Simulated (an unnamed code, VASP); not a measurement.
**CdBiO4: VASP beside the unnamed code**

The input INCAR:

```
PREC = Accurate
ENCUT = 520
EDIFF = 1E-6
ISMEAR = 0
SIGMA = 0.1
LREAL = F
LASPH = T
NELM = 100
ALGO = Normal
ISIF = 2
LWAVE = F
LCHARG = F
GGA = PE
NBANDS = 34
```

The input KPOINTS:

```
Automatic mesh
0
Gamma
  4 4 4
```

The input POSCAR:

```
CdBiO4
1.0
    0.0000000000      3.4808164800      3.4808164800
    3.4808164800      0.0000000000      3.4808164800
    3.4808164800      3.4808164800      0.0000000000
Cd Bi O
1 1 4
Direct
    0.2500000000      0.2500000000      0.2500000000
    0.0000000000      0.0000000000      0.0000000000
    0.6238817100      0.6238817100      0.6238817100
    0.1283548800      0.6238817100      0.6238817100
    0.6238817100      0.1283548800      0.6238817100
    0.6238817100      0.6238817100      0.1283548800
```

Input for the unnamed code:

```yaml
crystal:
  lattice:
    - [0.0, 3.48081648, 3.48081648]
    - [3.48081648, 0.0, 3.48081648]
    - [3.48081648, 3.48081648, 0.0]
  atoms:
    - { symbol: Cd, position: [0.25, 0.25, 0.25] }
    - { symbol: Bi, position: [0.0, 0.0, 0.0] }
    - { symbol: O, position: [0.62388171, 0.62388171, 0.62388171] }
    - { symbol: O, position: [0.12835488, 0.62388171, 0.62388171] }
    - { symbol: O, position: [0.62388171, 0.12835488, 0.62388171] }
    - { symbol: O, position: [0.62388171, 0.62388171, 0.12835488] }
basis:
  ecutwfc: 420
kpoints:
  mp_grid: { grid: [4, 4, 4] }
hamiltonian:
  xc: pbe
scf:
  occupations: { method: gaussian, width: 0.1 }
  lower_state_search: "off"
output:
  forces: true
  stress: true
  eigenvalues: true
```

Change from the starting cell: species swapped into the GdInNi4 type (F-43m, No. 216).

Alike in both runs: task single point; functional PBE; k mesh 4 × 4 × 4; occupations gaussian, width 0.1 eV; no spin polarisation.

```csv
,VASP,unnamed code
version,VASP 6.6.1,unnamed code
potentials or method,"VASP PAW PBE potentials, release 64 (Cd, Bi_d, O)","scalar-relativistic, plane waves, PAW"
plane-wave cutoff (eV),520,420
valence electrons in the cell,51,59
```

The unnamed code gave:

- gap on the k mesh at the Fermi level (eV): none
- pressure (GPa): -9.3
- rms of the force components (eV/Å): 0.017

Problem. Estimate VASP's values.

Solution. gap on the k mesh at the Fermi level (eV): none; pressure (GPa): -9.2; rms of the force components (eV/Å): 0.018.

Atom by atom the forces differ by 0.001 eV/Å (rms over components). A gap of «none» marks a metal or a gap that the smearing closes. With one functional, cell and mesh, what is left measures potentials, basis and numerics. VASP's potentials hold 51 valence electrons a cell and the unnamed code's 59, so a difference there can come from the potentials and not from the codes.

The k mesh is coarse, so the values compare programs but aren't converged. Spin-orbit coupling is off throughout.

Time and hardware:

|  | VASP | unnamed code |
| --- | --- | --- |
| wall time | not given | 2.5 s |
| run on | 1 core | 1 thread |
| processor | Intel Xeon 6975P-C (Granite Rapids) | Arm Neoverse V2 |
| launch command | `mpirun -np 1 vasp_std > vasp.out` | `dft run input.yaml --threads 1 --pin off --max-ram 2560MiB --backend cpu --events-out ev --progress --plain --runs-dir out` |

Each run was timed once on a shared host, so it is rough. A run may also have computed things that aren't shown. The unnamed code was a development build.
